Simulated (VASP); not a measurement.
# CdTe (F-43m) in VASP: single point with PBEsol

Aim: the single point of CdTe with PBEsol.

All numbers are computed with VASP 6.6.1; they aren't measurements. Logs are shortened: lines on timing, memory, paths and dates and some standing lists are left out, and cuts for length are marked.

## Step 1: The cell of the first run

Symmetry: F-43m, No. 216, cubic system. Conventional cell: a = 6.489 Å, b = 6.489 Å, c = 6.489 Å, α = 90.00°, β = 90.00°, γ = 90.00°. Within 3.7 Å of Cd (site symmetry -43m) lie 4 Te at 2.81 Å. Within 3.7 Å of Te (site symmetry -43m) lie 4 Cd at 2.81 Å.

## Step 2: Single point, PBEsol

INCAR

```
SYSTEM = CdTe
PREC     = Accurate       ! precision mode
ENCUT    = 400            ! plane-wave cutoff, eV
EDIFF    = 1E-6           ! SCF threshold, eV
ISMEAR   = -1             ! smearing method
SIGMA    = 0.05           ! smearing width, eV
LREAL    = .False.        ! projectors in reciprocal space
LASPH    = .True.         ! aspherical terms in the spheres
NELM     = 120            ! most SCF steps
ALGO     = Normal         ! electronic algorithm
ISIF     = 2              ! what is computed and relaxed
LWAVE    = .False.        ! write WAVECAR
LCHARG   = .True.         ! write CHGCAR
GGA      = PS             ! functional
LELF     = .True.         ! ELF
LVHAR    = .True.       
NBANDS   = 26             ! bands
GGA_COMPAT= .False.
```

KPOINTS

```
Automatic mesh
0
Gamma
  6 4 6
  0 0 0
```

POSCAR

```
CdTe
1.0
    3.2446380000     -3.2446380000      0.0000000000
    0.0000000000      0.0000000000      6.4892770000
   -3.2446380000     -3.2446380000      0.0000000000
Cd Te
2 2
Direct
    0.0000000000      0.0000000000      0.0000000000
    0.5000000000      0.5000000000      0.5000000000
    0.0000000000      0.2500000000      0.5000000000
    0.5000000000      0.7500000000      0.0000000000
```

Potentials or basis: VASP PAW PBE potentials, release 64 (Cd, Te).

On the command line:

```bash
$ cat potpaw_PBE.64/Cd/POTCAR potpaw_PBE.64/Te/POTCAR > POTCAR
$ mpirun -np 1 vasp_std > vasp.out
```

OUTCAR:

```text
SYSTEM = CdTe
   PREC = Accurate
   ENCUT = 400
   EDIFF = 1E-6
   ISMEAR = -1
   LREAL = .False.
   LASPH = .True.
   NELM = 120
   ISIF = 2
   GGA = PS

 ion  position               nearest neighbor table
   1  0.000  0.000  0.000-   3 2.81   4 2.81   3 2.81   4 2.81
   2  0.500  0.500  0.500-   3 2.81   4 2.81   4 2.81   3 2.81
   3  0.000  0.250  0.500-   1 2.81   2 2.81   1 2.81   2 2.81
   4  0.500  0.750  0.000-   1 2.81   2 2.81   2 2.81   1 2.81

  LATTYP: Found a simple tetragonal cell.
 ALAT       =     4.5886110646
 C/A-ratio  =     1.4142137803

  Lattice vectors:

 A1 = (  -3.2446380000,   3.2446380000,   0.0000000000)
 A2 = (  -3.2446380000,  -3.2446380000,   0.0000000000)
 A3 = (   0.0000000000,   0.0000000000,   6.4892770000)

Analysis of symmetry for initial positions (statically):
=====================================================================
 Subroutine PRICEL returns following result:

  LATTYP: Found a face centered cubic cell.
 ALAT       =     6.4892765000

  Lattice vectors:

 A1 = (  -3.2446380000,   0.0000000000,   3.2446385000)
 A2 = (  -3.2446380000,  -3.2446380000,   0.0000000000)
 A3 = (   0.0000000000,  -3.2446380000,   3.2446385000)

   2 primitive cells build up your supercell.

 Routine SETGRP: Setting up the symmetry group for a
 simple tetragonal supercell.

 Subroutine GETGRP returns: Found  8 space group operations
 (whereof  8 operations were pure point group operations)
 out of a pool of 16 trial point group operations.

The static configuration has the point symmetry D_2d.

Analysis of symmetry for dynamics (positions and initial velocities):
=====================================================================
 Subroutine PRICEL returns following result:

  LATTYP: Found a face centered cubic cell.
 ALAT       =     6.4892765000

  Lattice vectors:

 A1 = (  -3.2446380000,   0.0000000000,   3.2446385000)
 A2 = (  -3.2446380000,  -3.2446380000,   0.0000000000)
 A3 = (   0.0000000000,  -3.2446380000,   3.2446385000)

   2 primitive cells build up your supercell.

 Routine SETGRP: Setting up the symmetry group for a
 simple tetragonal supercell.

 Subroutine GETGRP returns: Found  8 space group operations
 (whereof  8 operations were pure point group operations)
 out of a pool of 16 trial point group operations.

The dynamic configuration has the point symmetry D_2d.

 Subroutine INISYM returns: Found  8 space group operations
 (whereof  8 operations are pure point group operations),
 and found     2 'primitive' translations

----------------------------------------------------------------------------------------

                                     Primitive cell

  volume of cell :      68.3170

  direct lattice vectors                    reciprocal lattice vectors
    -3.244638000  0.000000000  3.244638500    -0.154100396  0.154100396  0.154100372
    -3.244638000 -3.244638000  0.000000000    -0.154100396 -0.154100396 -0.154100372
     0.000000000 -3.244638000  3.244638500     0.154100396 -0.154100396  0.154100372

  length of vectors
     4.588611418  4.588611065  4.588611418     0.266909701  0.266909701  0.266909701

  position of ions in fractional coordinates (direct lattice)
     0.000000000  0.000000000  0.000000000
     0.250000000  0.250000000  0.250000000

  ion indices of the primitive-cell ions
   primitive index   ion index
                 1           1
                 2           3

----------------------------------------------------------------------------------------

 KPOINTS: Automatic mesh

Automatic generation of k-mesh.
 Grid dimensions read from file:
 generate k-points for:    6    4    6

 Generating k-lattice:

  Cartesian coordinates                     Fractional coordinates (reciprocal lattice)
     0.025683399 -0.025683399  0.000000000     0.166666667  0.000000000  0.000000000
     0.000000000  0.000000000  0.038525093     0.000000000  0.250000000  0.000000000
    -0.025683399 -0.025683399  0.000000000     0.000000000  0.000000000  0.166666667

  Length of vectors
     0.036321812  0.038525093  0.036321812

  Shift w.r.t. Gamma in fractional coordinates (k-lattice)
     0.000000000  0.000000000  0.000000000

 Subroutine IBZKPT returns following result:
 ===========================================

 Found     30 irreducible k-points:

 Following reciprocal coordinates:
            Coordinates               Weight
  0.000000  0.000000  0.000000      1.000000
  0.166667  0.000000  0.000000      4.000000
  0.333333  0.000000  0.000000      4.000000
  0.500000  0.000000  0.000000      2.000000
  0.000000  0.250000  0.000000      2.000000
  0.166667  0.250000  0.000000      8.000000
[... 16 lines left out ...]
  0.500000  0.000000  0.333333      4.000000
  0.333333  0.250000  0.333333      8.000000
 [... further k-points ...]
   k-points           NKPTS =     30   k-points in BZ     NKDIM =     30   number of bands    NBANDS=     26
   number of dos      NEDOS =    301   number of ions     NIONS =      4
   total plane-waves  NPLWV =  37800
   dimension x,y,z NGX =    30 NGY =   42 NGZ =   30
   dimension x,y,z NGXF=    60 NGYF=   84 NGZF=   60
   ions per type =               2   2
   NGX,Y,Z   is equivalent  to a cutoff of  10.87, 10.76, 10.87 a.u.
   NGXF,Y,Z  is equivalent  to a cutoff of  21.74, 21.52, 21.74 a.u.
 SYSTEM =  CdTe
   PREC   = accura    normal or accurate (medium, high low for compatibility)
   ISTART =      0    job   : 0-new  1-cont  2-samecut
   ICHARG =      2    charge: 1-file 2-atom 10-const
   ISPIN  =      1    spin polarized calculation?
   LNONCOLLINEAR =      F non collinear calculations
   LSORBIT =      F    spin-orbit coupling
   LASPH  =      T    aspherical Exc in radial PAW
   ENCUT  =  400.0 eV  29.40 Ry    5.42 a.u.   7.48 10.58  7.48*2*pi/ulx,y,z
   NELM   =    120;   NELMIN=  2; NELMDL= -5     # of ELM steps
   EDIFF  = 0.1E-05   stopping-criterion for ELM
   LREAL  =      F    real-space projection
   EDIFFG = 0.1E-04   stopping-criterion for IOM
   NSW    =      0    number of steps for IOM
   IBRION =     -1    ionic relax: 0-MD 1-quasi-New 2-CG
   NFREE  =      0    steps in history (QN), initial steepest desc. (CG)
   ISIF   =      2    stress and relaxation
   ISYM   =      2    0-nonsym 1-usesym 2-fastsym
   POTIM  = 0.5000    time-step for ionic-motion
   TEBEG  =    0.0;   TEEND  =   0.0 temperature during run
   PSTRESS=    0.0 pullay stress
   NELECT =      36.0000    total number of electrons
   NUPDOWN=      -1.0000    fix difference up-down
   EMIN   =  10.00;   EMAX   =-10.00  energy-range for DOS
   EFERMI =   0.00;   METHOD = LEGACY
   ISMEAR =    -1;   SIGMA  =   0.05  broadening in eV -4-tet -1-fermi 0-gaus
   EFERMI_NEDOS =   21; number of points for ismear=-14 and -15
   IALGO  =     38    algorithm
   IMIX   =      4    mixing-type and parameters
     AMIX     =   0.40;   BMIX     =  1.00
     AMIX_MAG =   1.60;   BMIX_MAG =  1.00
  volume/ion in A,a.u.               =      34.16       230.51
  Fermi-wavevector in a.u.,A,eV,Ry     =   1.049517  1.983299 14.986620  1.101486
  Thomas-Fermi vector in A             =   2.184483
   LORBIT       =      0    0 simple, 1 ext, 2 COOP (PROOUT), +10 PAW based schemes
   GGA     = PS    functional components
   LHFCALC =     F    Hartree Fock is set to
   AEXX    =    0.0000 exact exchange contribution
   IVDW    =     0    specifies the selected vdW correction
   LEPSILON=     F    determine dielectric tensor
   LRPA    =     F    only Hartree local field effects (RPA)
 non-spin polarized calculation
  energy-cutoff  :      400.00
  volume of cell :      136.63
 maximum number of plane-waves:      2497
 NGX is ok and might be reduce to    30

 number of electron      35.9999976 magnetization

 Free energy of the ion-electron system (eV)
  ---------------------------------------------------
  ext. energy  EPLUGINS =         0.00000000
  ---------------------------------------------------
  free energy    TOTEN  =       -10.97368830 eV

  energy without entropy =      -10.97365644  energy(sigma->0) =      -10.97367237

 E-fermi :   2.5361     XC(G=0):  -8.7640

 val. band max:        2.1780902855   @ k =   0.0000   0.0000   0.0000
 cond. band min:       2.8267400157   @ k =   0.0000   0.0000   0.0000
 fundamental gap:      0.6486497302
 Fermi energy:         2.5361214697

 k-point     1 :       0.0000    0.0000    0.0000
  band No.  band energies     occupation
      1      -9.0129      2.00000
      2      -8.4867      2.00000
      3      -6.0637      2.00000
      4      -6.0637      2.00000
      5      -6.0636      2.00000
      6      -5.9085      2.00000
[... 18 lines left out ...]
     25       9.4699      0.00000
     26      10.8793      0.00000

 k-point     2 :       0.1667    0.0000    0.0000
  band No.  band energies     occupation
      1      -8.9434      2.00000
      2      -8.4895      2.00000
      3      -6.0528      2.00000
      4      -6.0456      2.00000
      5      -6.0138      2.00000
      6      -5.9353      2.00000
[... 18 lines left out ...]
     25       9.8598      0.00000
     26      10.2549      0.00000

 k-point     3 :       0.3333    0.0000    0.0000
  band No.  band energies     occupation
      1      -8.7776      2.00000
      2      -8.5185      2.00000
      3      -6.0235      2.00000
      4      -6.0092      2.00000
      5      -5.9625      2.00000
      6      -5.9418      2.00000
[... 18 lines left out ...]
     25       8.9659      0.00000
     26       9.0755      0.00000

 k-point     4 :       0.5000    0.0000    0.0000
  band No.  band energies     occupation
      1      -8.6129      2.00000
      2      -8.6129      2.00000
      3      -5.9834      2.00000
      4      -5.9834      2.00000
      5      -5.9820      2.00000
      6      -5.9820      2.00000
[... 18 lines left out ...]
     25       7.9738      0.00000
     26       7.9738      0.00000

 k-point     5 :       0.0000    0.2500    0.0000
  band No.  band energies     occupation
      1      -8.9344      2.00000
      2      -8.5602      2.00000
      3      -6.0420      2.00000
      4      -6.0420      2.00000
      5      -6.0190      2.00000
      6      -5.9256      2.00000
[... 18 lines left out ...]
     25       9.7467      0.00000
     26       9.8795      0.00000

 k-point     6 :       0.1667    0.2500    0.0000
  band No.  band energies     occupation
      1      -8.8749      2.00000
      2      -8.5526      2.00000
      3      -6.0397      2.00000
      4      -6.0356      2.00000
      5      -5.9532      2.00000
      6      -5.9481      2.00000
[... 427 lines left out ...]
 k-point    21 :       0.5000    0.5000    0.1667
  band No.  band energies     occupation
      1      -8.5793      2.00000
      2      -8.5793      2.00000
      3      -5.9883      2.00000
      4      -5.9883      2.00000
      5      -5.9811      2.00000
      6      -5.9811      2.00000
[... 18 lines left out ...]
     25       9.2213      0.00000
     26       9.2213      0.00000

 k-point    22 :       0.3333    0.0000    0.3333
  band No.  band energies     occupation
      1      -8.6135      2.00000
      2      -8.4879      2.00000
      3      -5.9439      2.00000
      4      -5.9438      2.00000
      5      -5.9320      2.00000
      6      -5.9307      2.00000
[... 18 lines left out ...]
     25       9.4156      0.00000
     26       9.6212      0.00000

 k-point    23 :       0.5000    0.0000    0.3333
  band No.  band energies     occupation
      1      -8.5180      2.00000
      2      -8.5180      2.00000
      3      -5.9282      2.00000
      4      -5.9282      2.00000
      5      -5.9219      2.00000
      6      -5.9219      2.00000
[... 18 lines left out ...]
     25      10.5599      0.00000
     26      10.5599      0.00000

 k-point    24 :       0.3333    0.2500    0.3333
  band No.  band energies     occupation
      1      -8.5945      2.00000
      2      -8.5057      2.00000
      3      -5.9635      2.00000
      4      -5.9560      2.00000
      5      -5.9558      2.00000
      6      -5.9327      2.00000
[... 18 lines left out ...]
     25       9.2976      0.00000
     26       9.5747      0.00000

 [... further k-points ...]

------------------------ aborting loop because EDIFF is reached ----------------------------------------

  FORCE on cell =-STRESS in cart. coord.  units (eV):
  Direction    XX          YY          ZZ          XY          YZ          ZX
  --------------------------------------------------------------------------------------
  -------------------------------------------------------------------------------------
  Total       -0.1125737     -0.1125737     -0.1399393      0.0000000     -0.0000000      0.0000000
  in kB       -1.3200450     -1.3200450     -1.6409357      0.0000000     -0.0000000      0.0000000
  external PRESSURE =      -1.4270085 kB  Pullay stress =       0.0000000 kB

 VOLUME and BASIS-vectors are now :
 -----------------------------------------------------------------------------
  energy-cutoff  :      400.00
  volume of cell :      136.63
      direct lattice vectors                 reciprocal lattice vectors
     3.244638000 -3.244638000  0.000000000     0.154100396 -0.154100396  0.000000000
     0.000000000  0.000000000  6.489277000     0.000000000  0.000000000  0.154100372
    -3.244638000 -3.244638000  0.000000000    -0.154100396 -0.154100396  0.000000000

 POSITION                                       TOTAL-FORCE (eV/Angst)
 -----------------------------------------------------------------------------------
      0.00000      0.00000      0.00000        -0.000000     -0.000000      0.000000
      0.00000     -3.24464      3.24464         0.000000     -0.000000      0.000000
     -1.62232     -1.62232      1.62232        -0.000000      0.000000     -0.000000
      1.62232     -1.62232      4.86696        -0.000000      0.000000     -0.000000
 -----------------------------------------------------------------------------------
    total drift:                               -0.000000     -0.000000      0.000001

  FREE ENERGIE OF THE ION-ELECTRON SYSTEM (eV)
  ---------------------------------------------------
  free  energy   TOTEN  =       -10.9736883048 eV

  energy  without entropy=      -10.9736564423  energy(sigma->0) =      -10.97367237
```

It took 54 s on 1 thread of Intel Xeon (Emerald Rapids), shared host; peak memory 0.22 GiB.

Results:

* Free energy: -10.9737 eV
* Pressure: -0.1 GPa
* Band gap on the k mesh: 0.65 eV

Caveat: semilocal functionals underestimate gaps, and a narrow one can read as zero; the PAW data sets were made with another functional, which shifts forces and pressure a little; spin-orbit coupling is left out, which moves the levels of the heavy elements.
